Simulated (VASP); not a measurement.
A run of VASP 6.6.1 is set up as follows.

The input INCAR:

```
PREC = Accurate
ENCUT = 500
EDIFF = 1E-6
ISMEAR = 0
SIGMA = 0.2
LREAL = F
LASPH = T
NELM = 120
ALGO = Normal
ISIF = 2
LWAVE = F
LCHARG = F
GGA = PE
NBANDS = 37
GGA_COMPAT = F
```

The input KPOINTS:

```
Automatic mesh
0
Gamma
  3 3 3
```

File POSCAR:

```
ZnS7
1.0
    6.7765607683      0.0000000028      0.0000000000
   -3.3882803865      5.8686737743      0.0000000000
    0.0000000000      0.0000000000      3.4223525928
Zn S
1 7
Direct
    0.0000000000      0.0000000000      0.0000000000
   -0.0089837308      0.4955081346      0.0000000000
    0.5044918654      1.0089837308      0.0000000000
    0.5044918654      0.4955081346      0.0000000000
    0.1676047976      0.8323952024      0.5000000000
    0.1676047976      0.3352095952      0.5000000000
    0.6647904048      0.8323952024      0.5000000000
    0.6666666667      0.3333333333      0.5000000000
```

Potentials or basis: VASP PAW PBE potentials, release 64 (Zn, S).

Run with:

```console
$ cat potpaw_PBE.64/Zn/POTCAR potpaw_PBE.64/S/POTCAR > POTCAR
$ mpirun -np 1 vasp_std > vasp.out
```

**Question.** What does it give for the largest force?

**Answer.** 0.038 eV/Å.

**Question.** Predict the pressure.

**Answer.** 0.1 GPa.

Stress tensor (GPa, compression positive):
```
-0.23  0.00  0.00
 0.00 -0.23  0.00
 0.00  0.00  0.68
```

Caveat: the k points lie up to 0.61 Å⁻¹ apart.

Timing: the PBE single point behind this (8 atoms in its input) took 76 s of wall time on one MPI rank of Intel Xeon (Emerald Rapids). The host was shared, so the time is rough.
